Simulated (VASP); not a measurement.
Crystal: Ti4Ru.

```xyz
5
Lattice="-2.5823 2.5823 2.5823 2.5823 -2.5823 2.5823 2.5823 2.5823 -2.5823" Properties=species:S:1:pos:R:3 pbc="T T T"
Ti    1.2911    1.2911   -1.2911
Ti    1.2911   -1.2911    1.2911
Ti   -1.2911    1.2911    1.2911
Ti    1.2911    1.2911    1.2911
Ru    0.0000    0.0000    0.0000
```

The cell was generated, and may not be a known phase.

* Program: VASP 6.6.1
* Task: relaxation of cell and atoms
* Functional: PBE
* Potentials or basis: VASP PAW PBE potentials, release 64 (Ti_sv, Ru_pv)
* Cutoff: 500 eV
* k mesh: 5 × 5 × 5
* Occupations: gaussian, width 0.2 eV
* Spin: no spin polarisation

At the start: pressure 72.5 GPa; volume 13.77 Å³/atom.

Q: Where does the relaxation end?

A: Over 5 steps the energy falls by 1006.1 meV/atom and the volume is 19.66 Å³/atom (+42.7 %); space group Im-3m (No. 229, to 0.1 Å) before and after.

Step by step:
| step | energy change (eV) | largest force (eV/Å) | pressure (GPa) | volume (Å³) |
| --- | --- | --- | --- | --- |
| 1 | 0.0000 | 0.0000 | 72.46 | 68.87 |
| 2 | -0.5217 | 0.0000 | -18.68 | 151.51 |
| 3 | -5.0104 | 0.0000 | -2.52 | 100.81 |
| 4 | -5.0285 | 0.0000 | -0.80 | 99.08 |
| 5 | -5.0303 | 0.0000 | 0.01 | 98.31 |

Final structure:
```xyz
5
Lattice="-2.9075 2.9075 2.9075 2.9075 -2.9075 2.9075 2.9075 2.9075 -2.9075" Properties=species:S:1:pos:R:3 pbc="T T T"
Ti    1.4537    1.4537   -1.4537
Ti    1.4537   -1.4537    1.4537
Ti   -1.4537    1.4537    1.4537
Ti    1.4537    1.4537    1.4537
Ru    0.0000    0.0000    0.0000
```

Caveat: the volume moved by over 15 % at a fixed basis, so the end points are rough.

The PBE cell relaxation behind this (5 atoms in its input) took 3 min on one MPI rank of Intel Xeon 8481C. Launch command: `mpirun -np 1 vasp_std > vasp.out`. The host was shared with other jobs, which can slow a run.
